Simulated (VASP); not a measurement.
# VHg2N2 (P1) in VASP: single point with PBE

Aim: the single point of VHg2N2 with PBE.

Program: VASP 6.6.1. These are calculated values, not measurements. Logs are shortened: lines on timing, memory, paths and dates and some standing lists are left out, and cuts for length are marked.

**1. The cell of the first run**

The typed cell holds 5 atoms: a = 3.122 Å, b = 3.094 Å, c = 9.601 Å, α = 99.18°, β = 89.92°, γ = 90.00°.

**2. Single point, PBE (18.31 Å³/atom)**

Input file INCAR:

```
SYSTEM = VHg2N2
PREC = Accurate
ENCUT = 520
EDIFF = 1E-7
ISMEAR = 0
SIGMA = 0.1
LREAL = .FALSE.
LASPH = .TRUE.
NELM = 80
ALGO = Normal
ISIF = 2
LWAVE = .FALSE.
LCHARG = .FALSE.
GGA = PE
NBANDS = 32
```

Input file KPOINTS:

```
Automatic mesh
0
G
  10 10 4
  0 0 0
```

Input file POSCAR:

```
VHg2N2
1.0
    3.1216482172      0.0004760790      0.0100822272
    0.0002923905      3.0842860902     -0.2400233283
   -0.0171500035     -0.7913592733      9.5679417789
V Hg N
1 2 2
Direct
    0.1017593129      0.9971035420      0.3192104773
    0.5999743469      0.1757329664      0.6749333129
    0.5945266208      0.3351355506      0.9929103989
    0.1022243111      0.4456799133      0.2151969903
    0.6015154084      1.0463480279      0.4189594502
```

Potentials or basis: VASP PAW PBE potentials, release 64 (V_sv, Hg, N).

On the command line:

```sh
$ cat potpaw_PBE.64/V_sv/POTCAR potpaw_PBE.64/Hg/POTCAR potpaw_PBE.64/N/POTCAR > POTCAR
$ mpirun -np 1 vasp_std > vasp.out
```

OUTCAR:

```text
SYSTEM = VHg2N2
   PREC = Accurate
   ENCUT = 520
   EDIFF = 1E-7
   ISMEAR = 0
   LREAL = .FALSE.
   LASPH = .TRUE.
   NELM = 80
   ISIF = 2
   GGA = PE

 ion  position               nearest neighbor table
   1  0.102  0.997  0.319-   5 1.82   5 1.83   4 1.83   4 1.83
   2  0.600  0.176  0.675-   5 2.43   3 3.01
   3  0.595  0.335  0.993-   4 2.61   4 2.64   2 3.01
   4  0.102  0.446  0.215-   1 1.83   1 1.83   3 2.61   3 2.64
   5  0.602  0.046  0.419-   1 1.82   1 1.83   2 2.43

  LATTYP: Found a triclinic cell.
 ALAT       =     4.3948997382
 B/A-ratio  =     0.7102925484
 C/A-ratio  =     2.4026874805
 COS(alpha) =     0.0012885611
 COS(beta)  =     0.3112814093
 COS(gamma) =     0.7102897155

  Lattice vectors:

 A1 = (  -3.1219406077,  -3.0847621692,   0.2299411011)
 A2 = (  -3.1216482172,  -0.0004760790,  -0.0100822272)
 A3 = (   0.0165652225,  -5.3772129071,  -9.0878951223)

Analysis of symmetry for initial positions (statically):
=====================================================================
 Subroutine PRICEL returns:
 Original cell was already a primitive cell.

 Routine SETGRP: Setting up the symmetry group for a
 triclinic supercell.

 Subroutine GETGRP returns: Found  1 space group operations
 (whereof  1 operations were pure point group operations)
 out of a pool of  2 trial point group operations.

The static configuration has the point symmetry C_1 .

Analysis of symmetry for dynamics (positions and initial velocities):
=====================================================================
 Subroutine PRICEL returns:
 Original cell was already a primitive cell.

 Routine SETGRP: Setting up the symmetry group for a
 triclinic supercell.

 Subroutine GETGRP returns: Found  1 space group operations
 (whereof  1 operations were pure point group operations)
 out of a pool of  2 trial point group operations.

The dynamic configuration has the point symmetry C_1 .

 Subroutine INISYM returns: Found  1 space group operations
 (whereof  1 operations are pure point group operations),
 and found     1 'primitive' translations

----------------------------------------------------------------------------------------

                                     Primitive cell

  volume of cell :      91.5283

[... 93 lines left out ...]
   NELM   =     80;   NELMIN=  2; NELMDL= -5     # of ELM steps
   EDIFF  = 0.1E-06   stopping-criterion for ELM
   LREAL  =      F    real-space projection
   EDIFFG = 0.1E-05   stopping-criterion for IOM
   NSW    =      0    number of steps for IOM
   IBRION =     -1    ionic relax: 0-MD 1-quasi-New 2-CG
   NFREE  =      0    steps in history (QN), initial steepest desc. (CG)
   ISIF   =      2    stress and relaxation
   ISYM   =      2    0-nonsym 1-usesym 2-fastsym
   POTIM  = 0.5000    time-step for ionic-motion
   TEBEG  =    0.0;   TEEND  =   0.0 temperature during run
   PSTRESS=    0.0 pullay stress
   NELECT =      47.0000    total number of electrons
   NUPDOWN=      -1.0000    fix difference up-down
   EMIN   =  10.00;   EMAX   =-10.00  energy-range for DOS
   EFERMI =   0.00;   METHOD = LEGACY
   ISMEAR =     0;   SIGMA  =   0.10  broadening in eV -4-tet -1-fermi 0-gaus
   EFERMI_NEDOS =   21; number of points for ismear=-14 and -15
   IALGO  =     38    algorithm
   IMIX   =      4    mixing-type and parameters
     AMIX     =   0.40;   BMIX     =  1.00
     AMIX_MAG =   1.60;   BMIX_MAG =  1.00
  volume/ion in A,a.u.               =      18.31       123.53
  Fermi-wavevector in a.u.,A,eV,Ry     =   1.310959  2.477353 23.383148  1.718613
  Thomas-Fermi vector in A             =   2.441453
   LORBIT       =      0    0 simple, 1 ext, 2 COOP (PROOUT), +10 PAW based schemes
   GGA     = PE    functional components
   LHFCALC =     F    Hartree Fock is set to
   AEXX    =    0.0000 exact exchange contribution
   IVDW    =     0    specifies the selected vdW correction
   LEPSILON=     F    determine dielectric tensor
   LRPA    =     F    only Hartree local field effects (RPA)
 non-spin polarized calculation
 Gauss-broadening in eV      SIGMA  =   0.10
  energy-cutoff  :      520.00
  volume of cell :       91.53
 maximum number of plane-waves:      2490
   NGX = 11   NGY = 11   NGZ = 35

 number of electron      47.0000005 magnetization

 Free energy of the ion-electron system (eV)
  ---------------------------------------------------
  ext. energy  EPLUGINS =         0.00000000
  ---------------------------------------------------
  free energy    TOTEN  =       -26.25450858 eV

  energy without entropy =      -26.24785334  energy(sigma->0) =      -26.25118096

 E-fermi :   2.5908     XC(G=0): -10.2004

 val. band max:        2.5771809424   @ k =   0.0000   0.4000   0.5000
 cond. band min:       2.6018710401   @ k =   0.1000   0.4000   0.2500
 fundamental gap:      0.0246900977
 Fermi energy:         2.5907525355

 k-point     1 :       0.0000    0.0000    0.0000
  band No.  band energies     occupation
      1     -61.9450      2.00000
      2     -35.9362      2.00000
      3     -35.7207      2.00000
      4     -35.6986      2.00000
      5     -11.6257      2.00000
      6     -10.5849      2.00000
[... 829 lines left out ...]
     31       7.9473      0.00000
     32       8.9900      0.00000

 [... further k-points ...]

------------------------ aborting loop because EDIFF is reached ----------------------------------------

  FORCE on cell =-STRESS in cart. coord.  units (eV):
  Direction    XX          YY          ZZ          XY          YZ          ZX
  --------------------------------------------------------------------------------------
  -------------------------------------------------------------------------------------
  Total       -0.6333547     -0.6590982     -0.5811774      0.0003419      0.0044137      0.0022407
  in kB      -11.0867013    -11.5373341    -10.1733513      0.0059857      0.0772608      0.0392229
  external PRESSURE =     -10.9324622 kB  Pullay stress =       0.0000000 kB

 VOLUME and BASIS-vectors are now :
 -----------------------------------------------------------------------------
  energy-cutoff  :      520.00
  volume of cell :       91.53
      direct lattice vectors                 reciprocal lattice vectors
     3.121648217  0.000476079  0.010082227     0.320341731  0.000014409  0.000575386
     0.000292391  3.084286090 -0.240023328    -0.000136939  0.326324540  0.026989880
    -0.017150004 -0.791359273  9.567941779    -0.000340996  0.008186228  0.105192153

 POSITION                                       TOTAL-FORCE (eV/Angst)
 -----------------------------------------------------------------------------------
      0.31247      2.82279      2.81589        -0.000172      0.000196      0.002997
      1.86139      0.00818      6.42159        -0.000168      0.001417      0.017373
      1.83897      0.24819      9.42566        -0.000792     -0.000334     -0.004626
      0.31555      1.20435      1.95305         0.000765     -0.003369     -0.041434
      1.87055     -0.18831      4.00352         0.000367      0.002090      0.025690
 -----------------------------------------------------------------------------------
    total drift:                                0.000223     -0.000707      0.000258

  FREE ENERGIE OF THE ION-ELECTRON SYSTEM (eV)
  ---------------------------------------------------
  free  energy   TOTEN  =       -26.2545085793 eV

  energy  without entropy=      -26.2478533354  energy(sigma->0) =      -26.25118096
```

Wall time 7.8 min (1 thread of Intel Xeon Platinum 8259CL at 2.50GHz (Skylake/Cascade Lake), shared host); peak memory 0.61 GiB.

Results:

| Quantity | Value |
| --- | --- |
| Free energy | -26.2545 eV |
| Pressure | -1.1 GPa |
| Largest force | 0.042 eV/Å |
| Band gap on the k mesh | zero (an odd number of electrons rules out a gap without spin polarisation) |

Forces on the atoms (eV/Å):
```
V    0.000  0.000  0.003
Hg   0.000  0.001  0.017
Hg  -0.001  0.000 -0.005
N    0.001 -0.003 -0.041
N    0.000  0.002  0.026
```

Stress tensor (GPa, compression positive):
```
-1.11  0.00  0.00
 0.00 -1.15  0.01
 0.00  0.01 -1.02
```

Caveat: spin-orbit coupling is left out, which moves the levels of the heavy elements; the run has no spin polarisation.

The gap in the log of VASP goes by the Fermi energy; the results here count the filled bands.